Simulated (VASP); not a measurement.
Set up this calculation in VASP 6.6.1, as the native input.

| Property | Result |
| --- | --- |
| Task | single point |
| Functional | PBE |
| Potentials or basis | VASP PAW PBE potentials, release 64 (Zr_sv, Bi_d, As) |
| Cutoff | 520 eV |
| k mesh | 6 × 6 × 10 |
| Occupations | gaussian, width 0.1 eV |
| Spin | no spin polarisation |
| Dipole correction | no |
| Further INCAR settings | ALGO = Fast; EDIFF = 1e-07; NBANDS = 40 |

The structure of Zr3BiAs2 lies in POSCAR:

```
Zr3BiAs2
1.0
    6.7186536800      0.0000000000      0.0000000000
   -3.3593268400      5.8185247661      0.0000000000
    0.0000000000      0.0000000000      3.7340880336
Zr Bi As
3 1 2
Direct
    0.5000000000      0.0000000000      0.5000000000
    0.5000000000      0.5000000000      0.5000000000
    0.0000000000      0.5000000000      0.5000000000
    0.0000000000      0.0000000000      0.0000000000
    0.6666666667      0.3333333333      0.0000000000
    0.3333333333      0.6666666667      0.0000000000
```

The cell was built from a structure type or drawn by symmetry, and may not be a known phase.

These files were run (other wordings do the same):

INCAR

```
SYSTEM = Zr3BiAs2
  PREC = Accurate
  ENCUT = 520
  EDIFF = 1E-7
  ISMEAR = 0
  SIGMA = 0.1
  LREAL = .FALSE.
  LASPH = .TRUE.
  NELM = 100
  ALGO = Fast
  ISIF = 2
  LWAVE = .FALSE.
  LCHARG = .TRUE.
  GGA = PE
  LELF = .TRUE.
  LVHAR = .TRUE.
  NBANDS = 40
```

KPOINTS

```
regular mesh
0
G
  6 6 10
  0 0 0
```

Potentials or basis: VASP PAW PBE potentials, release 64 (Zr_sv, Bi_d, As).

Launch:

```console
$ cat potpaw_PBE.64/Zr_sv/POTCAR potpaw_PBE.64/Bi_d/POTCAR potpaw_PBE.64/As/POTCAR > POTCAR
$ mpirun -np 1 vasp_std > vasp.out
```

Results of the run:

| Property | Result |
| --- | --- |
| Pressure | 0.2 GPa |
| Band gap on the k mesh | zero (an odd number of electrons rules out a gap without spin polarisation) |

Caveat: spin-orbit coupling is left out, which moves the levels of the heavy elements.

Wall time 16 min on 1 thread of Intel(R) Xeon(R) Platinum 8488C (Sapphire Rapids) (shared host), peak memory 0.39 GiB.
